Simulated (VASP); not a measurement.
# NbH2 (R3m) in VASP: further runs

The runs below take NbH2 through electric field gradients, with r2SCAN.

Program: VASP 6.6.1. These are calculated values, not measurements. Logs are shortened: lines on timing, memory, paths and dates and some standing lists are left out, and cuts for length are marked.

## Step 1: The cell of the first run

The structure is trigonal, space group R3m (No. 160). Conventional cell: a = 3.227 Å, b = 3.227 Å, c = 7.903 Å, α = 90.00°, β = 90.00°, γ = 120.00°. Within 2.5 Å of Nb (site symmetry 3m) lie 8 H at 1.88 to 2.17 Å. H (site symmetry 3m) has 4 Nb at 1.92 to 2.17 Å and 6 H at 2.23 to 2.34 Å within 2.5 Å. Within 2.5 Å of H (site symmetry 3m) lie 4 Nb at 1.88 to 2.01 Å and 6 H at 2.23 to 2.34 Å.

## Step 2: Electric field gradients, r2SCAN (shortest bond scaled by 1.1)

POSCAR

```
NbH2
1.0
    0.0000000000      2.2815000000      2.2815000000
    2.2815000000      0.0000000000      2.2815000000
    2.2815000000      2.2815000000      0.0000000000
Nb H
1 2
Direct
    0.0375000000     -0.0125000000     -0.0125000000
    0.2125000000      0.2625000000      0.2625000000
    0.7500000000      0.7500000000      0.7500000000
```

INCAR.step1

```
SYSTEM = NbH2
PREC = Accurate ; ENCUT = 440
ISMEAR = -1 ; SIGMA = 0.05
LREAL = .FALSE. ; LASPH = .TRUE.
NELM = 120 ; NBANDS = 14
GGA = PE ; ALGO = Normal
EDIFF = 1E-5 ; LWAVE = .TRUE.
LCHARG = .FALSE. ; GGA_COMPAT = .FALSE.
```

INCAR.step2

```
SYSTEM = NbH2
PREC = Accurate ; ENCUT = 440
EDIFF = 1E-8 ; ISMEAR = -1
SIGMA = 0.05 ; LREAL = .FALSE.
LASPH = .TRUE. ; NELM = 120
ALGO = Normal ; ISIF = 2
LWAVE = .FALSE. ; LCHARG = .FALSE.
METAGGA = R2SCAN ; LMIXTAU = .TRUE.
LEFG = .TRUE. ; NBANDS = 14
ISTART = 1 ; GGA_COMPAT = .FALSE.
```

KPOINTS

```
regular mesh
0
G
  11 11 11
  0 0 0
```

Potentials or basis: VASP PAW PBE potentials, release 64 (Nb_sv, H).

Run with:

```sh
cat potpaw_PBE.64/Nb_sv/POTCAR potpaw_PBE.64/H/POTCAR > POTCAR
cp INCAR.step1 INCAR
mpirun -np 1 vasp_std > vasp.out
cp INCAR.step2 INCAR
mpirun -np 1 vasp_std > vasp.out
```

OUTCAR:

```text
SYSTEM = NbH2
   PREC = Accurate
   ENCUT = 440
   EDIFF = 1E-8
   ISMEAR = -1
   LREAL = .FALSE.
   LASPH = .TRUE.
   NELM = 120
   ISIF = 2
   METAGGA = R2SCAN
   ISTART = 1

 ion  position               nearest neighbor table
   1  0.038  0.987  0.987-   3 1.88   2 1.92   2 1.92   2 1.92
   2  0.212  0.263  0.263-   1 1.92   1 1.92   1 1.92
   3  0.750  0.750  0.750-   1 1.88

  LATTYP: Found a face centered cubic cell.
 ALAT       =     4.5630000000

  Lattice vectors:

 A1 = (   0.0000000000,   2.2815000000,   2.2815000000)
 A2 = (   2.2815000000,   0.0000000000,   2.2815000000)
 A3 = (   2.2815000000,   2.2815000000,   0.0000000000)

Analysis of symmetry for initial positions (statically):
=====================================================================
 Subroutine PRICEL returns:
 Original cell was already a primitive cell.

 Routine SETGRP: Setting up the symmetry group for a
 face centered cubic supercell.

 Subroutine GETGRP returns: Found  6 space group operations
 (whereof  6 operations were pure point group operations)
 out of a pool of 48 trial point group operations.

The static configuration has the point symmetry C_3v.

Analysis of symmetry for dynamics (positions and initial velocities):
=====================================================================
 Subroutine PRICEL returns:
 Original cell was already a primitive cell.

 Routine SETGRP: Setting up the symmetry group for a
 face centered cubic supercell.

 Subroutine GETGRP returns: Found  6 space group operations
 (whereof  6 operations were pure point group operations)
 out of a pool of 48 trial point group operations.

The dynamic configuration has the point symmetry C_3v.

 Subroutine INISYM returns: Found  6 space group operations
 (whereof  6 operations are pure point group operations),
 and found     1 'primitive' translations

----------------------------------------------------------------------------------------

                                     Primitive cell

  volume of cell :      23.7515

  direct lattice vectors                    reciprocal lattice vectors
     0.000000000  2.281500000  2.281500000    -0.219154065  0.219154065  0.219154065
     2.281500000  0.000000000  2.281500000     0.219154065 -0.219154065  0.219154065
     2.281500000  2.281500000  0.000000000     0.219154065  0.219154065 -0.219154065

  length of vectors
     3.226528243  3.226528243  3.226528243     0.379585976  0.379585976  0.379585976

  position of ions in fractional coordinates (direct lattice)
     0.037500000  0.987500000  0.987500000
     0.212500000  0.262500000  0.262500000
     0.750000000  0.750000000  0.750000000

  ion indices of the primitive-cell ions
   primitive index   ion index
                 1           1
                 2           2
                 3           3

----------------------------------------------------------------------------------------

 KPOINTS: regular mesh

Automatic generation of k-mesh.
 Grid dimensions read from file:
 generate k-points for:   11   11   11

 Generating k-lattice:

  Cartesian coordinates                     Fractional coordinates (reciprocal lattice)
    -0.019923097  0.019923097  0.019923097     0.090909091  0.000000000  0.000000000
     0.019923097 -0.019923097  0.019923097     0.000000000  0.090909091  0.000000000
     0.019923097  0.019923097 -0.019923097     0.000000000  0.000000000  0.090909091

  Length of vectors
     0.034507816  0.034507816  0.034507816

  Shift w.r.t. Gamma in fractional coordinates (k-lattice)
     0.000000000  0.000000000  0.000000000

 Subroutine IBZKPT returns following result:
 ===========================================

 Found    146 irreducible k-points:

 Following reciprocal coordinates:
            Coordinates               Weight
  0.000000  0.000000  0.000000      1.000000
  0.090909  0.000000  0.000000      2.000000
  0.000000  0.090909  0.000000      6.000000
  0.181818  0.000000  0.000000      2.000000
  0.000000  0.181818  0.000000      6.000000
  0.272727  0.000000  0.000000      2.000000
[... 16 lines left out ...]
  0.000000  0.454545  0.090909     12.000000
  0.090909  0.000000  0.454545      6.000000
 [... further k-points ...]
   k-points           NKPTS =    146   k-points in BZ     NKDIM =    146   number of bands    NBANDS=     14
   number of dos      NEDOS =    301   number of ions     NIONS =      3
   total plane-waves  NPLWV =  13824
   dimension x,y,z NGX =    24 NGY =   24 NGZ =   24
   dimension x,y,z NGXF=    48 NGYF=   48 NGZF=   48
   ions per type =               1   2
   NGX,Y,Z   is equivalent  to a cutoff of  12.37, 12.37, 12.37 a.u.
   NGXF,Y,Z  is equivalent  to a cutoff of  24.73, 24.73, 24.73 a.u.
 SYSTEM =  NbH2
   PREC   = accura    normal or accurate (medium, high low for compatibility)
   ISTART =      1    job   : 0-new  1-cont  2-samecut
   ICHARG =      0    charge: 1-file 2-atom 10-const
   ISPIN  =      1    spin polarized calculation?
   LNONCOLLINEAR =      F non collinear calculations
   LSORBIT =      F    spin-orbit coupling
   LASPH  =      T    aspherical Exc in radial PAW
   ENCUT  =  440.0 eV  32.34 Ry    5.69 a.u.   5.52  5.52  5.52*2*pi/ulx,y,z
   NELM   =    120;   NELMIN=  2; NELMDL=  0     # of ELM steps
   EDIFF  = 0.1E-07   stopping-criterion for ELM
   LREAL  =      F    real-space projection
   EDIFFG = 0.1E-06   stopping-criterion for IOM
   NSW    =      0    number of steps for IOM
   IBRION =     -1    ionic relax: 0-MD 1-quasi-New 2-CG
   NFREE  =      0    steps in history (QN), initial steepest desc. (CG)
   ISIF   =      2    stress and relaxation
   ISYM   =      2    0-nonsym 1-usesym 2-fastsym
   POTIM  = 0.5000    time-step for ionic-motion
   TEBEG  =    0.0;   TEEND  =   0.0 temperature during run
   PSTRESS=    0.0 pullay stress
   NELECT =      15.0000    total number of electrons
   NUPDOWN=      -1.0000    fix difference up-down
   EMIN   =  10.00;   EMAX   =-10.00  energy-range for DOS
   EFERMI =   0.00;   METHOD = LEGACY
   ISMEAR =    -1;   SIGMA  =   0.05  broadening in eV -4-tet -1-fermi 0-gaus
   EFERMI_NEDOS =   21; number of points for ismear=-14 and -15
   IALGO  =     38    algorithm
   IMIX   =      4    mixing-type and parameters
     AMIX     =   0.40;   BMIX     =  1.00
     AMIX_MAG =   1.60;   BMIX_MAG =  1.00
  volume/ion in A,a.u.               =       7.92        53.43
  Fermi-wavevector in a.u.,A,eV,Ry     =   1.404564  2.654241 26.841563  1.972799
  Thomas-Fermi vector in A             =   2.527113
   LORBIT       =      0    0 simple, 1 ext, 2 COOP (PROOUT), +10 PAW based schemes
   METAGGA = R2SCAN    functional components
   LHFCALC =     F    Hartree Fock is set to
   AEXX    =    0.0000 exact exchange contribution
   IVDW    =     0    specifies the selected vdW correction
   LEPSILON=     F    determine dielectric tensor
   LRPA    =     F    only Hartree local field effects (RPA)
 non-spin polarized calculation
  energy-cutoff  :      440.00
  volume of cell :       23.75
 maximum number of plane-waves:       531
 NGX is ok and might be reduce to    24
   NGX = 11   NGY = 11   NGZ = 11

 number of electron      15.0000000 magnetization

 Free energy of the ion-electron system (eV)
  ---------------------------------------------------
  ext. energy  EPLUGINS =         0.00000000
  ---------------------------------------------------
  free energy    TOTEN  =       -32.48436809 eV

  energy without entropy =      -32.47625827  energy(sigma->0) =      -32.48031318

 E-fermi :  10.0925     XC(G=0): -12.9343

 val. band max:       10.0859973771   @ k =   0.2727   0.0909  -0.3636
 cond. band min:      10.1064241362   @ k =  -0.2727   0.2727   0.0909
 fundamental gap:      0.0204267591
 Fermi energy:        10.0925405138

 k-point     1 :       0.0000    0.0000    0.0000
  band No.  band energies     occupation
      1     -47.2787      2.00000
      2     -22.3288      2.00000
      3     -22.3288      2.00000
      4     -22.3254      2.00000
      5      -1.2655      2.00000
      6       7.3438      2.00000
      7       8.6597      2.00000
      8       8.6597      2.00000
      9      10.0212      1.61298
     10      11.3721      0.00000
     11      11.3721      0.00000
     12      22.4171      0.00000
     13      24.2202      0.00000
     14      24.2202      0.00000

 k-point     2 :       0.0909    0.0000    0.0000
  band No.  band energies     occupation
      1     -47.2714      2.00000
      2     -22.3850      2.00000
      3     -22.3360      2.00000
      4     -22.3360      2.00000
      5      -1.0427      2.00000
      6       6.4976      2.00000
      7       8.7709      2.00000
      8       8.7709      2.00000
      9      11.1298      0.00000
     10      11.2851      0.00000
     11      11.2851      0.00000
     12      21.0219      0.00000
     13      24.6724      0.00000
     14      24.6724      0.00000

 k-point     3 :       0.0000    0.0909    0.0000
  band No.  band energies     occupation
      1     -47.2713      2.00000
      2     -22.3898      2.00000
      3     -22.3362      2.00000
      4     -22.3329      2.00000
      5      -1.0293      2.00000
      6       6.4687      2.00000
      7       8.7161      2.00000
      8       8.7827      2.00000
      9      11.2068      0.00000
     10      11.2752      0.00000
     11      11.3111      0.00000
     12      21.1900      0.00000
     13      24.2064      0.00000
     14      24.6733      0.00000
[... 324 lines left out ...]
 k-point    23 :       0.0000    0.4545    0.0909
  band No.  band energies     occupation
      1     -47.1873      2.00000
      2     -23.0038      2.00000
      3     -22.4486      2.00000
      4     -22.4293      2.00000
      5       1.3864      2.00000
      6       4.1411      2.00000
      7       8.5858      2.00000
      8       9.0803      2.00000
      9      12.4205      0.00000
     10      12.7756      0.00000
     11      16.1261      0.00000
     12      17.0696      0.00000
     13      20.7927      0.00000
     14      23.0377      0.00000

 k-point    24 :       0.0909    0.0000    0.4545
  band No.  band energies     occupation
      1     -47.1873      2.00000
      2     -23.0062      2.00000
      3     -22.4437      2.00000
      4     -22.4324      2.00000
      5       1.3676      2.00000
      6       4.1784      2.00000
      7       8.5706      2.00000
      8       9.1302      2.00000
      9      12.3488      0.00000
     10      12.7567      0.00000
     11      16.1212      0.00000
     12      17.0514      0.00000
     13      21.0329      0.00000
     14      22.8211      0.00000

 [... further k-points ...]

------------------------ aborting loop because EDIFF is reached ----------------------------------------

  FORCE on cell =-STRESS in cart. coord.  units (eV):
  Direction    XX          YY          ZZ          XY          YZ          ZX
  --------------------------------------------------------------------------------------
  -------------------------------------------------------------------------------------
  Total       -0.1889437     -0.1889437     -0.1889437      0.0697535     -0.0697535      0.0697535
  in kB      -12.7453454    -12.7453454    -12.7453454      4.7052786     -4.7052786      4.7052786
  external PRESSURE =     -12.7453454 kB  Pullay stress =       0.0000000 kB

 VOLUME and BASIS-vectors are now :
 -----------------------------------------------------------------------------
  energy-cutoff  :      440.00
  volume of cell :       23.75
      direct lattice vectors                 reciprocal lattice vectors
     0.000000000  2.281500000  2.281500000    -0.219154065  0.219154065  0.219154065
     2.281500000  0.000000000  2.281500000     0.219154065 -0.219154065  0.219154065
     2.281500000  2.281500000  0.000000000     0.219154065  0.219154065 -0.219154065

 POSITION                                       TOTAL-FORCE (eV/Angst)
 -----------------------------------------------------------------------------------
      4.50596      2.33854      2.33854         0.595529     -0.595529     -0.595529
      1.19779      1.08371      1.08371        -0.344002      0.344002      0.344002
      3.42225      3.42225      3.42225        -0.251527      0.251527      0.251527
 -----------------------------------------------------------------------------------
    total drift:                                0.000402     -0.000401     -0.000401

  FREE ENERGIE OF THE ION-ELECTRON SYSTEM (eV)
  ---------------------------------------------------
  free  energy   TOTEN  =       -32.4843680873 eV

  energy  without entropy=      -32.4762582710  energy(sigma->0) =      -32.48031318

 Electric field gradients (V/A^2)
---------------------------------------------------------------------
 ion       V_xx      V_yy      V_zz      V_xy      V_xz      V_yz
---------------------------------------------------------------------
   1      -0.000     0.000     0.000    -7.564    -7.564     7.563
   2       0.000    -0.000    -0.000     2.603     2.603    -2.604
   3       0.000    -0.000    -0.000    -1.576    -1.576     1.573
---------------------------------------------------------------------

 Electric field gradients after diagonalization (V/A^2)
 (convention: |V_zz| > |V_xx| > |V_yy|)
----------------------------------------------------------------------
 ion       V_xx      V_yy      V_zz     asymmetry (V_yy - V_xx)/ V_zz
----------------------------------------------------------------------
   1      -7.564    -7.563    15.127       0.000
   2       2.604     2.602    -5.206       0.000
   3      -1.577    -1.573     3.150       0.001
----------------------------------------------------------------------

           NMR quadrupolar parameters

 Cq : quadrupolar parameter    Cq=e*Q*V_zz/h
 eta: asymmetry parameters     (V_yy - V_xx)/ V_zz
 Q  : nuclear electric quadrupole moment in mb (millibarn)
----------------------------------------------------------------------
 ion       Cq(MHz)       eta       Q (mb)
----------------------------------------------------------------------
   1       0.037       0.000       1.000
   2      -0.013       0.000       1.000
   3       0.008       0.001       1.000
----------------------------------------------------------------------
```

It took 70 s on 1 thread of Intel Xeon 6975P-C (Granite Rapids), shared host; peak memory 0.17 GiB.

What came out:

| Property | Result |
| --- | --- |
| Free energy | -32.4844 eV |
| Pressure | -1.3 GPa |
| Largest force | 1.031 eV/Å |
| Band gap on the k mesh | zero (an odd number of electrons rules out a gap without spin polarisation) |
| Largest electric field gradient by atom | Nb +15.1; H -5.2, +3.1 V/Å² |

Forces on the atoms (eV/Å):
```
Nb   0.596 -0.596 -0.596
H   -0.344  0.344  0.344
H   -0.252  0.252  0.252
```

Levels at points of the mesh, in eV from the Fermi level:
| k point | band 4 | band 5 | band 6 | band 7 | band 8 | band 9 | band 10 | band 11 | band 12 | band 13 |
| --- | --- | --- | --- | --- | --- | --- | --- | --- | --- | --- |
| (0.00, 0.00, 0.00) | -32.42 | -11.36 | -2.75 | -1.43 | -1.43 | -0.07 | 1.28 | 1.28 | 12.32 | 14.13 |

Electric field gradients, principal values (V/Å²):
| atom | least | middle | greatest (by size) |
| --- | --- | --- | --- |
| 1 Nb | -7.563 | -7.564 | 15.127 |
| 2 H | 2.602 | 2.604 | -5.206 |
| 3 H | -1.573 | -1.577 | 3.150 |

Caveat: the cell differs from its parent crystal (shortest bond scaled by 1.1); without QUAD_EFG the Cq values of the log hold for a quadrupole moment of 1 mb, not for the nuclei; the PAW data sets were made with another functional, which shifts forces and pressure a little.

(Continued in part 2 of 4.)
